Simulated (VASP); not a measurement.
Input of a VASP 6.6.1 run:

The input INCAR:

```
SYSTEM = ZrC
PREC     = Accurate       ! precision mode
ENCUT    = 600            ! plane-wave cutoff, eV
EDIFF    = 1E-6           ! SCF threshold, eV
ISMEAR   = -1             ! smearing method
SIGMA    = 0.05           ! smearing width, eV
LREAL    = .False.        ! projectors in reciprocal space
LASPH    = .True.         ! aspherical terms in the spheres
NELM     = 120            ! most SCF steps
ALGO     = Normal         ! electronic algorithm
ISIF     = 2              ! what is computed and relaxed
LWAVE    = .False.        ! write WAVECAR
LCHARG   = .False.        ! write CHGCAR
GGA      = PS             ! functional
NBANDS   = 15             ! bands
GGA_COMPAT= .False.
```

Contents of KPOINTS:

```
Automatic mesh
0
Gamma
  10 10 10
  0 0 0
```

The input POSCAR:

```
ZrC
1.0
    0.0000000000      2.3346716671      2.3346716671
    2.3346716671      0.0000000000      2.3346716671
    2.3346716671      2.3346716671      0.0000000000
Zr C
1 1
Direct
    0.5000000000      0.5000000000      0.5000000000
    0.0000000000      0.0000000000      0.0000000000
```

Potentials or basis: VASP PAW PBE potentials, release 64 (Zr_sv, C).

Launch:

```sh
$ cat potpaw_PBE.64/Zr_sv/POTCAR potpaw_PBE.64/C/POTCAR > POTCAR
$ mpirun -np 1 vasp_std > vasp.out
```

**Question.** What does it give for the band gap on the k mesh?

**Answer.** Zero (bands 8 and 9 overlap by 1.28 eV).

**Question.** Estimate the pressure.

**Answer.** 0.2 GPa.

Caveat: the PAW data sets were made with another functional, which shifts forces and pressure a little.

Time and hardware: the PBEsol single point behind this (2 atoms in its input) took 25 s of wall time on one MPI rank of Intel Xeon 8259CL. The host was shared with other jobs, which can slow a run.
